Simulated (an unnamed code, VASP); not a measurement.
# KCaZn in VASP and in the unnamed code

```
CELL_PARAMETERS angstrom
4.87186 0.00000 0.00000
-2.43593 4.21916 0.00000
0.00000 0.00000 7.98337
ATOMIC_POSITIONS crystal
Ca 0.00000 0.00000 0.24700
Ca 0.00000 0.00000 0.74700
Zn 0.33330 0.66670 0.05180
Zn 0.66660 0.33330 0.55180
K 0.33330 0.66670 0.46700
K 0.66660 0.33330 0.96700
```

Alike in both runs: task single point; functional r2SCAN; k mesh 4 × 4 × 3; occupations fermi-dirac, width 0.0673 eV; no spin polarisation.

|  | VASP | unnamed code |
| --- | --- | --- |
| version | VASP 6.6.1 | unnamed code |
| potentials or method | VASP PAW PBE potentials, release 64 (Ca_sv, Zn, K_sv), cutoff 550 eV | PAW plane waves |
| valence electrons in the cell | 62 | 62 |

The unnamed code gave:

| Property | Result |
| --- | --- |
| gap on the k mesh at the Fermi level (eV) | none |
| pressure (GPa) | 7.2 |
| traceless stress, the component that is largest in VASP (GPa) | -2.09 |
| rms of the force components (eV/Å) | 0.012 |

**Question.** Which values does VASP return?

**Answer.** gap on the k mesh at the Fermi level (eV): none; pressure (GPa): 7.3; traceless stress, the component that is largest in VASP (GPa): -2.13; rms of the force components (eV/Å): 0.009.

VASP's potentials were made for PBE, not for r2SCAN. Atom by atom the forces differ by 0.004 eV/Å (rms over components). A gap of «none» marks a metal or a gap that the smearing closes. With one functional, cell and mesh, what is left measures potentials, basis and numerics. The unnamed code's warnings: structure snapped to symmetry.

The k mesh is coarse, so the values compare programs but aren't converged.

Run times:

|  | VASP | unnamed code |
| --- | --- | --- |
| wall time | not given | 10 s |
| run on | 1 core | 1 thread |
| processor | Intel Xeon 8259CL | Intel Xeon Platinum 8488C (Sapphire Rapids) |
| launch command | `mpirun -np 1 vasp_std > vasp.out` | `dft run input.yaml --threads 1 --pin off --max-ram 2560MiB --backend cpu --events-out ev --progress --plain --runs-dir out` |

Each time is that of a single run on a host shared with other jobs, which can slow it. A time includes anything else that the run computed. The unnamed code was a development build. These times show the scale of the cost.
